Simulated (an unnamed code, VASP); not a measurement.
**Two plane-wave programs on KTaO3**

POSCAR

```
KTaO3
1.0
    3.9803970588      0.0000000000      0.0000000000
    0.0000000000      3.9803970588      0.0000000000
    0.0000000000      0.0000000000      4.0408520742
K Ta O
1 1 3
Direct
    0.0000000000      0.0000000000      0.0000000000
    0.5000000000      0.5000000000      0.5000000000
    0.5000000000      0.5000000000      0.0000000000
    0.5000000000      0.0000000000      0.5000000000
    0.0000000000      0.5000000000      0.5000000000
```

The input INCAR.step1:

```
  PREC = Accurate
  ENCUT = 660
  ISMEAR = 0
  SIGMA = 0.02
  LREAL = False
  LASPH = True
  NELM = 120
  NBANDS = 27
  GGA = PE
  ALGO = Normal
  EDIFF = 1E-5
  LWAVE = True
  LCHARG = False
  GGA_COMPAT = False
```

INCAR.step2

```
  PREC = Accurate
  ENCUT = 660
  EDIFF = 1E-6
  ISMEAR = 0
  SIGMA = 0.02
  LREAL = False
  LASPH = True
  NELM = 120
  ALGO = Normal
  ISIF = 2
  LWAVE = False
  LCHARG = False
  METAGGA = R2SCAN
  LMIXTAU = True
  NBANDS = 27
  ISTART = 1
  GGA_COMPAT = False
```

File KPOINTS:

```
regular mesh
0
Gamma
  8 8 8
```

Input for the unnamed code:

```yaml
crystal:
  lattice:
    - [3.9803970588, 0.0, 0.0]
    - [0.0, 3.9803970588, 0.0]
    - [0.0, 0.0, 4.0408520742]
  atoms:
    - { symbol: K, position: [0.0, 0.0, 0.0] }
    - { symbol: Ta, position: [0.5, 0.5, 0.5] }
    - { symbol: O, position: [0.5, 0.5, 0.0] }
    - { symbol: O, position: [0.5, 0.0, 0.5] }
    - { symbol: O, position: [0.0, 0.5, 0.5] }
basis:
  ecutwfc: 500
kpoints:
  mp_grid: { grid: [8, 8, 8] }
  band_path:
    path:
      - [[0.0, 0.0, 0.0], [0.0, 0.5, 0.0], [0.5, 0.5, 0.0], [0.0, 0.0, 0.0], [0.0, 0.0, 0.5], [0.0, 0.5, 0.5], [0.5, 0.5, 0.5], [0.0, 0.0, 0.5]]
      - [[0.0, 0.5, 0.0], [0.0, 0.5, 0.5]]
      - [[0.5, 0.5, 0.0], [0.5, 0.5, 0.5]]
    npoints: 10
hamiltonian:
  xc: r2scan
  pseudopotentials: { kind: paw }
scf:
  occupations: { method: gaussian, width: 0.02 }
  n_extra_bands: 8
output:
  forces: true
  stress: true
  eigenvalues: true
```

Alike in both runs: task single point; functional r2SCAN; k mesh 8 × 8 × 8; occupations gaussian, width 0.02 eV; no spin polarisation.

```csv
,VASP,unnamed code
version,VASP 6.6.1,unnamed code
potentials or method,"VASP PAW PBE potentials, release 64 (K_sv, Ta_pv, O)","scalar-relativistic, plane waves, PAW"
plane-wave cutoff (eV),660,500
valence electrons in the cell,38,40
```

```csv
,VASP,unnamed code,unnamed code less VASP
gap on the k mesh at the Fermi level (eV),2.56,2.59,+0.027
least direct gap on the mesh (eV),3.22,3.23,+0.014
pressure (GPa),-0.8,-1.5,-0.66
"traceless stress, the component that is largest in VASP (GPa)",-3.67,-3.62,+0.057
```

VASP's potentials were made for PBE, not for r2SCAN. VASP's potentials hold 38 valence electrons a cell and the unnamed code's 40, so a difference there can come from the potentials and not from the codes.

Spin-orbit coupling is off throughout.

How long it took:

- unnamed code: 20 s of wall time on 4 threads of an AMD EPYC (Zen 3), started by `dft run input.yaml --threads 4 --pin off --max-ram 10240MiB --backend cpu --events-out ev --progress --plain --runs-dir out`.

Each time is that of a single run on a shared host, so it is rough. A time includes anything else that the run computed. The unnamed code was a development build. These times show the scale of the cost.
